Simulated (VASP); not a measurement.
Wanted: the native input for a VASP 6.6.1 run.

```yaml
Task: single point
Functional: PBE
Potentials_or_basis: VASP PAW PBE potentials, release 64 (Cs_sv, Pb_d, Br)
Cutoff: 400 eV
k_mesh: 4 × 4 × 4
Occupations: gaussian, width 0.01 eV
Spin: no spin polarisation
Dipole_correction: no
k_mesh_for_the_DOS: 6 × 6 × 6
Occupations_for_the_DOS: tetrahedron
Further_INCAR_settings: ALGO = Normal; EDIFF = 1e-06; NBANDS = 30
```

The system is CsPbBr3.

```xyz
5
Lattice="5.8700 0.0000 0.0000 0.0000 5.8700 0.0000 0.0000 0.0000 5.8700" Properties=species:S:1:pos:R:3 pbc="T T T"
Cs    0.0000    0.0000    0.0000
Pb    2.9350    2.9350    2.9350
Br    0.0000    2.9350    2.9350
Br    2.9350    0.0000    2.9350
Br    2.9350    2.9350    0.0000
```

These files were run (other wordings do the same):

POSCAR

```
CsPbBr3
1.0
    5.8700000000      0.0000000000      0.0000000000
    0.0000000000      5.8700000000      0.0000000000
    0.0000000000      0.0000000000      5.8700000000
Cs Pb Br
1 1 3
Direct
    0.0000000000      0.0000000000      0.0000000000
    0.5000000000      0.5000000000      0.5000000000
    0.0000000000      0.5000000000      0.5000000000
    0.5000000000      0.0000000000      0.5000000000
    0.5000000000      0.5000000000      0.0000000000
```

INCAR.step1

```
ALGO     = Normal         # electronic algorithm
EDIFF    = 1E-6           # SCF threshold, eV
ENCUT    = 400            # plane-wave cutoff, eV
GGA      = PE             # functional
GGA_COMPAT= False        
ISIF     = 2              # what is computed and relaxed
ISMEAR   = 0              # smearing method
LASPH    = True           # aspherical terms in the spheres
LCHARG   = True           # write CHGCAR
LORBIT   = 11             # projections on sites
LREAL    = False          # projectors in reciprocal space
LWAVE    = False          # write WAVECAR
NBANDS   = 30             # bands
NEDOS    = 2001           # points of the DOS
NELM     = 120            # most SCF steps
PREC     = Accurate       # precision mode
SIGMA    = 0.01           # smearing width, eV
```

KPOINTS.step1

```
k-points
0
Gamma
  4 4 4
```

INCAR.step2

```
ALGO     = Normal         # electronic algorithm
EDIFF    = 1E-6           # SCF threshold, eV
ENCUT    = 400            # plane-wave cutoff, eV
GGA      = PE             # functional
GGA_COMPAT= False        
ICHARG   = 11             # starting density
ISIF     = 2              # what is computed and relaxed
ISMEAR   = -5             # smearing method
LASPH    = True           # aspherical terms in the spheres
LCHARG   = False          # write CHGCAR
LORBIT   = 11             # projections on sites
LREAL    = False          # projectors in reciprocal space
LWAVE    = False          # write WAVECAR
NBANDS   = 30             # bands
NEDOS    = 1001           # points of the DOS
NELM     = 120            # most SCF steps
PREC     = Accurate       # precision mode
SIGMA    = 0.01           # smearing width, eV
```

KPOINTS.step2

```
k-points
0
Gamma
  6 6 6
```

Potentials or basis: VASP PAW PBE potentials, release 64 (Cs_sv, Pb_d, Br).

Launch:

```bash
$ cat potpaw_PBE.64/Cs_sv/POTCAR potpaw_PBE.64/Pb_d/POTCAR potpaw_PBE.64/Br/POTCAR > POTCAR
$ cp INCAR.step1 INCAR
$ cp KPOINTS.step1 KPOINTS
$ mpirun -np 1 vasp_std > vasp.out
$ cp INCAR.step2 INCAR
$ cp KPOINTS.step2 KPOINTS
$ mpirun -np 1 vasp_std > vasp.out
```

It gave:

```yaml
Valence_electrons_inside_the_program's_atomic_spheres: Cs 6.56; Pb 11.84; Br 4.88
```

Run time: 2.1 min on 1 thread of Intel Xeon 8481C (shared host), peak memory 0.27 GiB.
